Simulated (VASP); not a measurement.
# CuPt6 (Im-3m) in VASP: notebook, part 2 of 2

VASP 6.6.1. The steps go on from the part before.

## (3) Relaxation of cell and atoms, PBE

This run uses another cell than the first one, of 20.83 Å³/atom.

Contents of INCAR:

```
SYSTEM = CuPt6
ALGO     = Normal         ! electronic algorithm
EDIFF    = 1E-7           ! SCF threshold, eV
EDIFFG   = -0.04          ! ionic threshold
ENCUT    = 600            ! plane-wave cutoff, eV
GGA      = PE             ! functional
GGA_COMPAT= .FALSE.      
IBRION   = 2              ! ionic algorithm
ISIF     = 3              ! what is computed and relaxed
ISMEAR   = 0              ! smearing method
LASPH    = .TRUE.         ! aspherical terms in the spheres
LCHARG   = .FALSE.        ! write CHGCAR
LREAL    = .FALSE.        ! projectors in reciprocal space
LWAVE    = .FALSE.        ! write WAVECAR
NELM     = 120            ! most SCF steps
NELMIN   = 4            
NSW      = 90             ! ionic steps
PREC     = Accurate       ! precision mode
SIGMA    = 0.1            ! smearing width, eV
```

Contents of KPOINTS:

```
k-points
0
G
  4 4 4
  0 0 0
```

Contents of POSCAR:

```
CuPt6
1.0
   -3.3159684600      3.3159684600      3.3159684600
    3.3159684600     -3.3159684600      3.3159684600
    3.3159684600      3.3159684600     -3.3159684600
Cu Pt
1 6
Direct
    0.0000000000      0.0000000000      0.0000000000
    0.0000000000      0.2915476600      0.2915476600
    0.0000000000      0.7084523400      0.7084523400
    0.2915476600      0.0000000000      0.2915476600
    0.7084523400      0.0000000000      0.7084523400
    0.2915476600      0.2915476600      0.0000000000
    0.7084523400      0.7084523400      0.0000000000
```

Potentials or basis: VASP PAW PBE potentials, release 64 (Cu, Pt).

Started as:

```bash
cat potpaw_PBE.64/Cu/POTCAR potpaw_PBE.64/Pt/POTCAR > POTCAR
mpirun -np 1 vasp_std > vasp.out
```

OUTCAR:

```text
SYSTEM = CuPt6
   EDIFF = 1E-7
   EDIFFG = -0.04
   ENCUT = 600
   GGA = PE
   IBRION = 2
   ISIF = 3
   ISMEAR = 0
   LASPH = .TRUE.
   LREAL = .FALSE.
   NELM = 120
   NELMIN = 4
   NSW = 90
   PREC = Accurate

 ion  position               nearest neighbor table
   1  0.000  0.000  0.000-   2 1.93   3 1.93   4 1.93   5 1.93   6 1.93   7 1.93
   2  0.000  0.292  0.292-   1 1.93   4 2.73   6 2.73   5 2.73   7 2.73   3 2.76
   3  0.000  0.708  0.708-   1 1.93   4 2.73   6 2.73   5 2.73   7 2.73   2 2.76
   4  0.292  0.000  0.292-   1 1.93   2 2.73   6 2.73   3 2.73   7 2.73   5 2.76
   5  0.708  0.000  0.708-   1 1.93   2 2.73   6 2.73   3 2.73   7 2.73   4 2.76
   6  0.292  0.292  0.000-   1 1.93   2 2.73   4 2.73   3 2.73   5 2.73   7 2.76
   7  0.708  0.708  0.000-   1 1.93   2 2.73   4 2.73   3 2.73   5 2.73   6 2.76

  LATTYP: Found a body centered cubic cell.
 ALAT       =     6.6319369200

  Lattice vectors:

 A1 = (  -3.3159684600,   3.3159684600,   3.3159684600)
 A2 = (   3.3159684600,  -3.3159684600,   3.3159684600)
 A3 = (   3.3159684600,   3.3159684600,  -3.3159684600)

Analysis of symmetry for initial positions (statically):
=====================================================================
 Subroutine PRICEL returns:
 Original cell was already a primitive cell.

 Routine SETGRP: Setting up the symmetry group for a
 body centered cubic supercell.

 Subroutine GETGRP returns: Found 48 space group operations
 (whereof 48 operations were pure point group operations)
 out of a pool of 48 trial point group operations.

The static configuration has the point symmetry O_h .

Analysis of symmetry for dynamics (positions and initial velocities):
=====================================================================
 Subroutine PRICEL returns:
 Original cell was already a primitive cell.

 Routine SETGRP: Setting up the symmetry group for a
 body centered cubic supercell.

 Subroutine GETGRP returns: Found 48 space group operations
 (whereof 48 operations were pure point group operations)
 out of a pool of 48 trial point group operations.

[... 97 lines left out ...]
   IBRION =      2    ionic relax: 0-MD 1-quasi-New 2-CG
   NFREE  =      1    steps in history (QN), initial steepest desc. (CG)
   ISIF   =      3    stress and relaxation
   ISYM   =      2    0-nonsym 1-usesym 2-fastsym
   POTIM  = 0.5000    time-step for ionic-motion
   TEBEG  =    0.0;   TEEND  =   0.0 temperature during run
   PSTRESS=    0.0 pullay stress
   NELECT =      71.0000    total number of electrons
   NUPDOWN=      -1.0000    fix difference up-down
   EMIN   =  10.00;   EMAX   =-10.00  energy-range for DOS
   EFERMI =   0.00;   METHOD = LEGACY
   ISMEAR =     0;   SIGMA  =   0.10  broadening in eV -4-tet -1-fermi 0-gaus
   EFERMI_NEDOS =   21; number of points for ismear=-14 and -15
   IALGO  =     38    algorithm
   IMIX   =      4    mixing-type and parameters
     AMIX     =   0.40;   BMIX     =  1.00
     AMIX_MAG =   1.60;   BMIX_MAG =  1.00
  volume/ion in A,a.u.               =      20.83       140.60
  Fermi-wavevector in a.u.,A,eV,Ry     =   1.287846  2.433676 22.565902  1.658547
  Thomas-Fermi vector in A             =   2.419835
   LORBIT       =      0    0 simple, 1 ext, 2 COOP (PROOUT), +10 PAW based schemes
   GGA     = PE    functional components
   LHFCALC =     F    Hartree Fock is set to
   AEXX    =    0.0000 exact exchange contribution
   IVDW    =     0    specifies the selected vdW correction
   LEPSILON=     F    determine dielectric tensor
   LRPA    =     F    only Hartree local field effects (RPA)
 conjugate gradient relaxation of ions
 non-spin polarized calculation
 Gauss-broadening in eV      SIGMA  =   0.10
  energy-cutoff  :      600.00
  volume of cell :      145.84
 maximum number of plane-waves:      4904
 NGX is ok and might be reduce to    48
   NGX = 23   NGY = 23   NGZ = 23

--------------------------------------- Ionic step        1  -------------------------------------------

 number of electron      71.0000004 magnetization

 Free energy of the ion-electron system (eV)
  ---------------------------------------------------
  ext. energy  EPLUGINS =         0.00000000
  ---------------------------------------------------
  free energy    TOTEN  =       -16.99476921 eV

  energy without entropy =      -16.92707596  energy(sigma->0) =      -16.96092258

------------------------ aborting loop because EDIFF is reached ----------------------------------------

  FORCE on cell =-STRESS in cart. coord.  units (eV):
  Direction    XX          YY          ZZ          XY          YZ          ZX
  --------------------------------------------------------------------------------------
  -------------------------------------------------------------------------------------
  Total       45.1867614     45.1867614     45.1867614     -0.0000000     -0.0000000     -0.0000000
  in kB      496.3986979    496.3986979    496.3986979     -0.0000000     -0.0000000     -0.0000000
  external PRESSURE =     496.3986979 kB  Pullay stress =       0.0000000 kB
[... 1416 lines left out ...]
--------------------------------------- Ionic step        9  -------------------------------------------

 number of electron      71.0000003 magnetization

 Free energy of the ion-electron system (eV)
  ---------------------------------------------------
  ext. energy  EPLUGINS =         0.00000000
  ---------------------------------------------------
  free energy    TOTEN  =       -27.46813291 eV

  energy without entropy =      -27.38659570  energy(sigma->0) =      -27.42736430

 E-fermi :   3.9548     XC(G=0): -10.3351

 val. band max:        3.9525862099   @ k =   0.2500   0.2500   0.0000
 cond. band min:       3.9605040087   @ k =  -0.2500   0.2500   0.2500
 fundamental gap:      0.0079177988
 Fermi energy:         3.9548095613
[... 392 lines left out ...]
  FREE ENERGIE OF THE ION-ELECTRON SYSTEM (eV)
  ---------------------------------------------------
  free  energy   TOTEN  =       -27.4681329107 eV

  energy  without entropy=      -27.3865956970  energy(sigma->0) =      -27.42736430

 reached required accuracy - stopping structural energy minimisation
```

OSZICAR:

```text
N       E                     dE             d eps       ncg     rms          rms(c)
DAV:   1     0.683854674083E+03    0.68385E+03   -0.36499E+04   672   0.199E+03
DAV:   2     0.564433293911E+02   -0.62741E+03   -0.59975E+03   752   0.448E+02
DAV:   3    -0.149149569217E+02   -0.71358E+02   -0.65679E+02   812   0.137E+02
[... 164 lines left out ...]
DAV:   5    -0.274681331234E+02    0.55106E-04   -0.43177E-04   988   0.321E-01    0.125E-02
DAV:   6    -0.274681325482E+02    0.57517E-06   -0.22592E-05   986   0.454E-02    0.736E-03
DAV:   7    -0.274681327577E+02   -0.20954E-06   -0.20163E-06   970   0.102E-02    0.327E-03
DAV:   8    -0.274681328849E+02   -0.12720E-06   -0.82019E-08   346   0.157E-03    0.853E-04
DAV:   9    -0.274681329107E+02   -0.25730E-07   -0.46455E-08   336   0.447E-03
   9 F= -.27468133E+02 E0= -.27427364E+02  d E =-.279255E-02
```

CONTCAR:

```text
CuPt6
   1.00000000000000
    -3.4646646440449831    3.4646646440449831    3.4646646440449831
     3.4646646440449831   -3.4646646440449831    3.4646646440449831
     3.4646646440449831    3.4646646440449831   -3.4646646440449831
  Cu              Pt
     1     6
Direct
     0.0000000000000000    0.0000000000000000    0.0000000000000000
     0.0000000000000000    0.3257961427437702    0.3257961427437702
     0.0000000000000000    0.6742038572562296    0.6742038572562296
     0.3257961427437702    0.0000000000000000    0.3257961427437702
     0.6742038572562296    0.0000000000000000    0.6742038572562296
     0.3257961427437702    0.3257961427437702    0.0000000000000000
     0.6742038572562296    0.6742038572562296    0.0000000000000000

  0.00000000E+00  0.00000000E+00  0.00000000E+00
  0.00000000E+00  0.00000000E+00  0.00000000E+00
  0.00000000E+00  0.00000000E+00  0.00000000E+00
  0.00000000E+00  0.00000000E+00  0.00000000E+00
  0.00000000E+00  0.00000000E+00  0.00000000E+00
  0.00000000E+00  0.00000000E+00  0.00000000E+00
  0.00000000E+00  0.00000000E+00  0.00000000E+00
```

Run time: 19 min. Hardware: 1 thread of AMD EPYC 7R43 (Zen 3), shared host; peak memory 0.34 GiB.

What came out:

```yaml
Free_energy: -27.4681 eV
Relaxed_volume: 23.77 Å³/atom
Relaxed_cell: a = 6.001 Å, b = 6.001 Å, c = 6.001 Å, α = 109.47°, β = 109.47°, γ = 109.47°
Space_group_after_relaxing_to_0.1_Å: Im-3m (No. 229)
Pressure_after_relaxing: 0.0 GPa
Largest_force_after_relaxing: 0.008 eV/Å
Band_gap_on_the_k_mesh: zero (an odd number of electrons rules out a gap without spin polarisation)
```

Forces in eV/Å, atoms in the order of the input:
```
Cu   0.000  0.000  0.000
Pt   0.008  0.000  0.000
Pt  -0.008  0.000  0.000
Pt   0.000  0.008  0.000
Pt   0.000 -0.008  0.000
Pt   0.000  0.000  0.008
Pt   0.000  0.000 -0.008
```

Final structure:
```yaml
crystal:
  lattice:
    - [-3.46466, 3.46466, 3.46466]
    - [3.46466, -3.46466, 3.46466]
    - [3.46466, 3.46466, -3.46466]
  atoms:
    - { symbol: Cu, position: [0.00000, 0.00000, 0.00000] }
    - { symbol: Pt, position: [0.00000, 0.32580, 0.32580] }
    - { symbol: Pt, position: [0.00000, 0.67420, 0.67420] }
    - { symbol: Pt, position: [0.32580, 0.00000, 0.32580] }
    - { symbol: Pt, position: [0.67420, 0.00000, 0.67420] }
    - { symbol: Pt, position: [0.32580, 0.32580, 0.00000] }
    - { symbol: Pt, position: [0.67420, 0.67420, 0.00000] }
```

Caveat: spin-orbit coupling is left out, which moves the levels of the heavy elements.
